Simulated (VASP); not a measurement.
VN2:

```
V N
1.0
    -2.15075    2.15075    2.49135
     2.15075   -2.15075    2.49135
     2.15075    2.15075   -2.49135
V N
2 4
Direct
  0.25000 0.25000 0.00000
  0.75000 0.75000 0.00000
  0.11510 0.61510 0.73020
  0.61510 0.88490 0.50000
  0.88490 0.38490 0.26980
  0.38490 0.11510 0.50000
```

Base run:

| Quantity | Value |
| --- | --- |
| Program | VASP 6.6.1 |
| Functional | PBEsol |
| Potentials or basis | VASP PAW PBE potentials, release 64 (V_sv, N) |
| Cutoff | 520 eV |
| k mesh | 12 × 12 × 12 |
| Occupations | fermi-dirac, width 0.5 eV |
| Spin | no spin polarisation |

Its results: band gap on the k mesh zero (band 23 reaches 11.61 eV, above the bottom of band 24 at 11.22 eV); pressure -5.6 GPa; largest force 0.574 eV/Å.

Task: After a change of settings the same cell gave: band gap on the k mesh zero (band 23 reaches 11.56 eV, above the bottom of band 24 at 11.20 eV); pressure -10.9 GPa; largest force 0.383 eV/Å. Which change was it?
A. k mesh from 12 × 12 × 12 to 2 × 2 × 2; occupations from fermi-dirac, width 0.5 eV to gaussian, width 0.1 eV
B. k mesh from 12 × 12 × 12 to 1 × 1 × 1; occupations from fermi-dirac, width 0.5 eV to gaussian, width 0.1 eV
C. occupations from fermi-dirac, width 0.5 eV to methfessel-paxton, width 0.05 eV
D. occupations from fermi-dirac, width 0.5 eV to gaussian, width 0.5 eV

Result: C.

Caveats: the PAW data sets were made with another functional, which shifts forces and pressure a little; the run has no spin polarisation.

Run times: 13 timed runs behind this (PBEsol single point; inputs of 6 atoms) took 4.4 s to 7.2 min of wall time each (median 1.8 min), on one MPI rank of AMD EPYC 9R45 (Zen 5) or Intel Xeon 6975P-C (Granite Rapids). Launch command of the longest: `mpirun -np 1 vasp_std > vasp.out`. The hosts were shared, so the times are rough.
